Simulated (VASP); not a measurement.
# CrHgF6 in VASP: single point with r2SCAN

Aim: the single point of CrHgF6 with r2SCAN.

All numbers are computed with VASP 6.6.1; they aren't measurements. Logs are shortened: lines on timing, memory, paths and dates and some standing lists are left out, and cuts for length are marked.

## 1. The cell of the first run

The cell holds a slab with vacuum, 8 atoms: a = 5.147 Å, b = 5.114 Å, c = 20.328 Å, α = 90.00°, β = 90.00°, γ = 60.46°.

## 2. Single point, r2SCAN

POSCAR

```
CrHgF6
1.0
   -5.1469200000      0.0000000000      0.0000000000
   -2.5213360000      4.4497290000      0.0000000000
    0.0000000000      0.0000000000    -20.3275722800
F Cr Hg
6 1 1
Direct
    0.8785000000      0.5726280000      0.5807536200
    0.5620300000      0.1949080000      0.5818487400
    0.2049220000      0.8822120000      0.5798210500
    0.8824270000      0.1809600000      0.4861233100
    0.1848080000      0.5765000000      0.4786116300
    0.5680660000      0.8714750000      0.4827575100
    0.8785560000      0.8931210000      0.5316801500
    0.2026920000      0.2034920000      0.4181512600
```

INCAR.step1

```
PREC = Accurate
ENCUT = 520
ISMEAR = 0
SIGMA = 0.1
LREAL = F
LASPH = T
NELM = 100
LMAXMIX = 4
LDIPOL = T
IDIPOL = 3
DIPOL = 0.5 0.5 0.517
GGA = PE
ALGO = Normal
EDIFF = 1E-4
LWAVE = T
LCHARG = F
```

INCAR.step2

```
PREC = Accurate
ENCUT = 520
EDIFF = 1E-6
ISMEAR = -1
SIGMA = 0.1
LREAL = F
LASPH = T
NELM = 100
ALGO = Normal
ISIF = 2
LWAVE = F
LCHARG = F
LMAXMIX = 4
LDIPOL = T
IDIPOL = 3
DIPOL = 0.5 0.5 0.517
METAGGA = R2SCAN
LMIXTAU = T
LORBIT = 11
ISTART = 1
```

KPOINTS

```
Automatic mesh
0
Gamma
  4 4 1
  0.5 0.5 0
```

Potentials or basis: VASP PAW PBE potentials, release 64 (F, Cr_pv, Hg).

Command:

```
cat potpaw_PBE.64/F/POTCAR potpaw_PBE.64/Cr_pv/POTCAR potpaw_PBE.64/Hg/POTCAR > POTCAR
cp INCAR.step1 INCAR
mpirun -np 1 vasp_std > vasp.out
cp INCAR.step2 INCAR
mpirun -np 1 vasp_std > vasp.out
```

OUTCAR:

```text
PREC = Accurate
   ENCUT = 520
   EDIFF = 1E-6
   ISMEAR = -1
   LREAL = F
   LASPH = T
   NELM = 100
   ISIF = 2
   METAGGA = R2SCAN
   LORBIT = 11
   ISTART = 1

 ion  position               nearest neighbor table
   1  0.879  0.573  0.581-   7 1.92
   2  0.562  0.195  0.582-   7 1.90
   3  0.205  0.882  0.580-   7 1.92
   4  0.882  0.181  0.486-   7 1.75   8 2.20
   5  0.185  0.577  0.479-   7 1.94   8 2.23
   6  0.568  0.871  0.483-   7 1.93   8 2.24
   7  0.879  0.893  0.532-   4 1.75   2 1.90   1 1.92   3 1.92   6 1.93   5 1.94
   8  0.203  0.203  0.418-   4 2.20   5 2.23   6 2.24

  LATTYP: Found a simple monoclinic cell.
 ALAT       =     5.1144132995
 B/A-ratio  =     3.9745658181
 C/A-ratio  =     1.0063559002
 COS(beta)  =    -0.4929863608

  Lattice vectors:

 A1 = (  -2.5213360000,   4.4497290000,   0.0000000000)
 A2 = (   0.0000000000,   0.0000000000,  20.3275722800)
 A3 = (   5.1469200000,   0.0000000000,   0.0000000000)

Analysis of symmetry for initial positions (statically):
=====================================================================
 Subroutine PRICEL returns:
 Original cell was already a primitive cell.

 Routine SETGRP: Setting up the symmetry group for a
 simple monoclinic supercell.

 Subroutine GETGRP returns: Found  1 space group operations
 (whereof  1 operations were pure point group operations)
 out of a pool of  4 trial point group operations.

The static configuration has the point symmetry C_1 .

Analysis of symmetry for dynamics (positions and initial velocities):
=====================================================================
 Subroutine PRICEL returns:
 Original cell was already a primitive cell.

 Routine SETGRP: Setting up the symmetry group for a
 simple monoclinic supercell.

 Subroutine GETGRP returns: Found  1 space group operations
 (whereof  1 operations were pure point group operations)
 out of a pool of  4 trial point group operations.

The dynamic configuration has the point symmetry C_1 .

 Subroutine INISYM returns: Found  1 space group operations
 (whereof  1 operations are pure point group operations),
 and found     1 'primitive' translations

----------------------------------------------------------------------------------------

                                     Primitive cell

  volume of cell :     465.5502

  direct lattice vectors                    reciprocal lattice vectors
    -5.146920000  0.000000000  0.000000000    -0.194290955 -0.110090475  0.000000000
    -2.521336000  4.449729000  0.000000000     0.000000000  0.224732787  0.000000000
     0.000000000  0.000000000-20.327572280     0.000000000  0.000000000 -0.049194266

  length of vectors
     5.146920000  5.114413300 20.327572280     0.223313429  0.224732787  0.049194266

  position of ions in fractional coordinates (direct lattice)
     0.878500000  0.572628000  0.580753620
     0.562030000  0.194908000  0.581848740
     0.204922000  0.882212000  0.579821050
     0.882427000  0.180960000  0.486123310
     0.184808000  0.576500000  0.478611630
     0.568066000  0.871475000  0.482757510
     0.878556000  0.893121000  0.531680150
     0.202692000  0.203492000  0.418151260

  ion indices of the primitive-cell ions
   primitive index   ion index
                 1           1
                 2           2
                 3           3
                 4           4
                 5           5
                 6           6
                 7           7
                 8           8

----------------------------------------------------------------------------------------

 KPOINTS: Automatic mesh

Automatic generation of k-mesh.
 Grid dimensions read from file:
 generate k-points for:    4    4    1

 Generating k-lattice:

  Cartesian coordinates                     Fractional coordinates (reciprocal lattice)
    -0.048572739 -0.027522619  0.000000000     0.250000000  0.000000000  0.000000000
     0.000000000  0.056183197  0.000000000     0.000000000  0.250000000  0.000000000
     0.000000000  0.000000000 -0.049194266     0.000000000  0.000000000  1.000000000

  Length of vectors
     0.055828357  0.056183197  0.049194266

  Shift w.r.t. Gamma in fractional coordinates (k-lattice)
     0.500000000  0.500000000  0.000000000

 Subroutine IBZKPT returns following result:
 ===========================================

 Found      8 irreducible k-points:

 Following reciprocal coordinates:
            Coordinates               Weight
  0.125000  0.125000  0.000000      2.000000
  0.375000  0.125000  0.000000      2.000000
 -0.375000  0.125000  0.000000      2.000000
 -0.125000  0.125000  0.000000      2.000000
  0.125000  0.375000  0.000000      2.000000
  0.375000  0.375000  0.000000      2.000000
 -0.375000  0.375000  0.000000      2.000000
 -0.125000  0.375000  0.000000      2.000000
   k-points           NKPTS =      8   k-points in BZ     NKDIM =      8   number of bands    NBANDS=     39
   number of dos      NEDOS =    301   number of ions     NIONS =      8
   total plane-waves  NPLWV = 256000
   dimension x,y,z NGX =    40 NGY =   40 NGZ =  160
   dimension x,y,z NGXF=    80 NGYF=   80 NGZF=  320
   ions per type =               6   1   1
   NGX,Y,Z   is equivalent  to a cutoff of  12.92, 13.00, 13.09 a.u.
   NGXF,Y,Z  is equivalent  to a cutoff of  25.84, 26.00, 26.17 a.u.
 SYSTEM =  unknown system
   PREC   = accura    normal or accurate (medium, high low for compatibility)
   ISTART =      1    job   : 0-new  1-cont  2-samecut
   ICHARG =      0    charge: 1-file 2-atom 10-const
   ISPIN  =      1    spin polarized calculation?
   LNONCOLLINEAR =      F non collinear calculations
   LSORBIT =      F    spin-orbit coupling
   LASPH  =      T    aspherical Exc in radial PAW
   ENCUT  =  520.0 eV  38.22 Ry    6.18 a.u.   9.57  9.51 37.80*2*pi/ulx,y,z
   NELM   =    100;   NELMIN=  2; NELMDL=  0     # of ELM steps
   EDIFF  = 0.1E-05   stopping-criterion for ELM
   LREAL  =      F    real-space projection
[... 7 lines left out ...]
   TEBEG  =    0.0;   TEEND  =   0.0 temperature during run
   PSTRESS=    0.0 pullay stress
   NELECT =      66.0000    total number of electrons
   NUPDOWN=      -1.0000    fix difference up-down
   EMIN   =  10.00;   EMAX   =-10.00  energy-range for DOS
   EFERMI =   0.00;   METHOD = LEGACY
   ISMEAR =    -1;   SIGMA  =   0.10  broadening in eV -4-tet -1-fermi 0-gaus
   EFERMI_NEDOS =   21; number of points for ismear=-14 and -15
   IALGO  =     38    algorithm
   IMIX   =      4    mixing-type and parameters
     AMIX     =   0.40;   BMIX     =  1.00
     AMIX_MAG =   1.60;   BMIX_MAG =  1.00
  volume/ion in A,a.u.               =      58.19       392.71
  Fermi-wavevector in a.u.,A,eV,Ry     =   0.853625  1.613118  9.914242  0.728676
  Thomas-Fermi vector in A             =   1.970097
   LORBIT       =     11    0 simple, 1 ext, 2 COOP (PROOUT), +10 PAW based schemes
   METAGGA = R2SCAN    functional components
   LHFCALC =     F    Hartree Fock is set to
   AEXX    =    0.0000 exact exchange contribution
   IVDW    =     0    specifies the selected vdW correction
   LEPSILON=     F    determine dielectric tensor
   LRPA    =     F    only Hartree local field effects (RPA)
 non-spin polarized calculation
  energy-cutoff  :      520.00
  volume of cell :      465.55
 maximum number of plane-waves:     12580
 NGX is ok and might be reduce to    40
   NGX = 19   NGY = 19   NGZ = 75

 number of electron      65.9999997 magnetization

 dipolmoment           0.000000      0.000000     -0.558978 electrons x Angstroem

 Free energy of the ion-electron system (eV)
  ---------------------------------------------------
  ext. energy  EPLUGINS =         0.00000000
  ---------------------------------------------------
  free energy    TOTEN  =       -96.15582862 eV

  energy without entropy =      -95.86582927  energy(sigma->0) =      -96.01082895

 E-fermi :  -5.8266     XC(G=0):  -2.8638

 val. band max:       -5.8662919463   @ k =  -0.3750   0.3750   0.0000
 cond. band min:      -5.7104241275   @ k =   0.1250   0.1250   0.0000
 fundamental gap:      0.1558678187
 Fermi energy:        -5.8266440206

 k-point     1 :       0.1250    0.1250    0.0000
  band No.  band energies     occupation
      1     -52.5703      2.00000
      2     -52.3964      2.00000
      3     -52.3763      2.00000
      4     -30.9925      2.00000
      5     -29.8020      2.00000
      6     -29.5997      2.00000
[... 31 lines left out ...]
     38      -3.5618      0.00000
     39      -3.1589      0.00000

 k-point     2 :       0.3750    0.1250    0.0000
  band No.  band energies     occupation
      1     -52.5703      2.00000
      2     -52.3964      2.00000
      3     -52.3763      2.00000
      4     -30.9852      2.00000
      5     -29.7595      2.00000
      6     -29.6398      2.00000
[... 241 lines left out ...]
     38      -3.5913      0.00000
     39      -3.1423      0.00000

 k-point     8 :      -0.1250    0.3750    0.0000
  band No.  band energies     occupation
      1     -52.5704      2.00000
      2     -52.3964      2.00000
      3     -52.3763      2.00000
      4     -30.9760      2.00000
      5     -29.7679      2.00000
      6     -29.6391      2.00000
[... 31 lines left out ...]
     38      -3.5413      0.00000
     39      -3.1982      0.00000

------------------------ aborting loop because EDIFF is reached ----------------------------------------

 vacuum level on the upper side and lower side of the slab       (xc-potential included)         2.163        -2.148

  FORCE on cell =-STRESS in cart. coord.  units (eV):
  Direction    XX          YY          ZZ          XY          YZ          ZX
  --------------------------------------------------------------------------------------
  -------------------------------------------------------------------------------------
  Total       -8.4277006     -6.8747036     -2.9050100     -1.2588410      2.0356952     -1.6126479
  in kB      -29.0036856    -23.6590918     -9.9975071     -4.3322646      7.0057856     -5.5498805
  external PRESSURE =     -20.8867615 kB  Pullay stress =       0.0000000 kB

 VOLUME and BASIS-vectors are now :
 -----------------------------------------------------------------------------
  energy-cutoff  :      520.00
  volume of cell :      465.55
      direct lattice vectors                 reciprocal lattice vectors
    -5.146920000  0.000000000  0.000000000    -0.194290955 -0.110090475  0.000000000
    -2.521336000  4.449729000  0.000000000     0.000000000  0.224732787  0.000000000
     0.000000000  0.000000000-20.327572280     0.000000000  0.000000000 -0.049194266

 POSITION                                       TOTAL-FORCE (eV/Angst)
 -----------------------------------------------------------------------------------
     -5.96536      2.54804    -11.80531        -1.571788      2.603315      1.561229
     -3.38415      0.86729    -11.82757        -1.705230     -2.474094      1.675688
     -3.27907      3.92560    -11.78635         3.264739     -0.041221      1.542897
     -4.99804      0.80522     -9.88171         0.920281      0.555250      0.609487
     -2.40474      2.56527     -9.72901         0.289835      1.737402     -0.335889
     -5.12107      3.87783     -9.81329        -1.806108     -0.311963     -0.090669
     -6.77372      3.97415    -10.80777         1.081419     -2.066451     -5.822631
     -1.55631      0.90548     -8.50000        -0.473149     -0.002238      0.859888
 -----------------------------------------------------------------------------------
    total drift:                               -0.002505     -0.001974      0.002873

  FREE ENERGIE OF THE ION-ELECTRON SYSTEM (eV)
  ---------------------------------------------------
  free  energy   TOTEN  =       -96.1558286229 eV

  energy  without entropy=      -95.8658292678  energy(sigma->0) =      -96.01082895

 vacuum level on the upper side and lower side of the slab         3.739        -0.685

 total charge

# of ion       s       p       d       tot
------------------------------------------
    1        1.753   4.238   0.000   5.991
    2        1.754   4.233   0.000   5.987
    3        1.754   4.231   0.000   5.985
    4        1.756   4.347   0.000   6.103
    5        1.748   4.322   0.000   6.071
    6        1.750   4.317   0.000   6.067
    7        0.737   6.395   3.723  10.856
    8        0.640   0.175   9.478  10.293
--------------------------------------------------
tot         11.893  32.258  13.201  57.352
```

Run time: 29 min. Hardware: 1 thread of AMD EPYC 7R13 (Zen 3), shared host; peak memory 0.68 GiB.

What came out:

| Item | Value |
| --- | --- |
| Free energy | -96.1558 eV |
| Largest force | 6.272 eV/Å |
| Band gap on the k mesh | 0.16 eV (least direct gap 0.19 eV) |
| Valence electrons inside the program's atomic spheres | F 5.99, 6.10, 6.07 (each value once); Cr 10.86; Hg 10.29 |

Forces in eV/Å, atoms in the order of the input:
```
F   -1.572  2.603  1.561
F   -1.705 -2.474  1.676
F    3.265 -0.041  1.543
F    0.920  0.555  0.609
F    0.290  1.737 -0.336
F   -1.806 -0.312 -0.091
Cr   1.081 -2.066 -5.823
Hg  -0.473 -0.002  0.860
```

Caveat: the PAW data sets were made with another functional, which shifts forces and pressure a little; spin-orbit coupling is left out, which moves the levels of the heavy elements.
